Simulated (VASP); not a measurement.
Crystal: In.

```
CELL_PARAMETERS angstrom
0.00000 2.39561 2.39561
2.39561 0.00000 2.39561
2.39561 2.39561 0.00000
ATOMIC_POSITIONS crystal
In 0.00000 0.00000 0.00000
```

Program: VASP 6.6.1. Alike in all runs: no spin polarisation; cell as given; k mesh 15 × 15 × 15; cutoff (eV) 520; smearing fermi-dirac 0.05 eV.

Problem. Order these runs on this cell by their pressure, lowest first.
A. level r2SCAN; potentials or basis VASP PAW PBE potentials, release 64 (In_d)
B. level LDA; potentials or basis VASP PAW LDA potentials, release 64 (In_d)
C. level PBE; potentials or basis VASP PAW PBE potentials, release 64 (In_d)

Solution. B (-4.1 GPa), A (-1.7 GPa), C (0.0 GPa).

Caveats: the PAW data sets were made with another functional, which shifts forces and pressure a little (some runs).

Run times: 3 timed runs behind this took 14 to 96 s of wall time each, on one MPI rank of Intel Xeon 6975P-C (Granite Rapids). The hosts were shared, so the times are rough.
